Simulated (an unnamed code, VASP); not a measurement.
# AlNi: VASP beside the unnamed code

The input INCAR:

```
SYSTEM = AlNi
ALGO = Normal ; EDIFF = 1E-6
ENCUT = 520 ; GGA = PE
ISIF = 2 ; ISMEAR = -1
ISPIN = 2 ; LASPH = .True.
LCHARG = .False. ; LMAXMIX = 4
LORBIT = 11 ; LREAL = .False.
LWAVE = .False. ; MAGMOM = 1 0
NBANDS = 18 ; NELM = 150
PREC = Accurate ; SIGMA = 0.05
```

Contents of KPOINTS:

```
k-points
0
Gamma
  11 11 7
  0 0 0
```

Contents of POSCAR:

```
AlNi
1.0
    2.3309565903     -1.4130331573      0.0000000000
    2.3309565903      1.4130331573      0.0000000000
   -1.3743010865      0.0000000000      3.9319075144
Ni Al
1 1
Direct
    0.5000000000      0.5000000000      0.5000000000
    0.0000000000      0.0000000000      0.0000000000
```

File input.yaml:

```yaml
crystal:
  lattice:
    - [2.3309565903, -1.4130331573, 0.0]
    - [2.3309565903, 1.4130331573, 0.0]
    - [-1.3743010865, 0.0, 3.9319075144]
  atoms:
    - { symbol: Ni, position: [0.5, 0.5, 0.5], spin: 1.0 }
    - { symbol: Al, position: [0.0, 0.0, 0.0] }
hamiltonian:
  xc: pbe
  pseudopotentials: { kind: paw }
magnetization:
  spin_polarized: true
kpoints:
  mp_grid: { grid: [11, 11, 7] }
scf:
  occupations: { method: fermi_dirac, width: 0.05 }
output:
  forces: true
  stress: true
  eigenvalues: true
  write_density: true
  write_potential: true
  elf: true
  volumetric_format: npy
```

Alike in both runs: task single point; functional PBE; k mesh 11 × 11 × 7; occupations fermi-dirac, width 0.05 eV; collinear spin.

|  | VASP | unnamed code |
| --- | --- | --- |
| version | VASP 6.6.1 | unnamed code |
| potentials or method | VASP PAW PBE potentials, release 64 (Ni, Al) | unnamed-code PAW |
| plane-wave cutoff (eV) | 520 | 420 |
| valence electrons in the cell | 13 | 21 |

The unnamed code gave:

| Item | Value |
| --- | --- |
| gap on the k mesh at the Fermi level (eV) | none |
| pressure (GPa) | -3.6 |
| traceless stress, the component that is largest in VASP (GPa) | 1.12 |
| net moment per atom (μB) | 0.00 |

Q: Which values does VASP return?

A: gap on the k mesh at the Fermi level (eV): none; pressure (GPa): -3.3; traceless stress, the component that is largest in VASP (GPa): 1.13; net moment per atom (μB): 0.00.

A gap of «none» marks a metal or a gap that the smearing closes. The functional is the same, so the differences come from potentials, cutoffs and numerics. VASP's potentials hold 13 valence electrons a cell and the unnamed code's 21, so a difference there can come from the potentials and not from the codes.

Time and hardware:

- unnamed code: 7.8 s of wall time on 2 threads of an Arm Neoverse V2, started by `dft run input.yaml --threads 2 --pin off --max-ram 5120MiB --backend cpu --events-out ev --progress --plain --runs-dir out`.

Each run was timed once on a shared host, so it is rough. A run may also have computed things that aren't shown. The unnamed code was a development build.
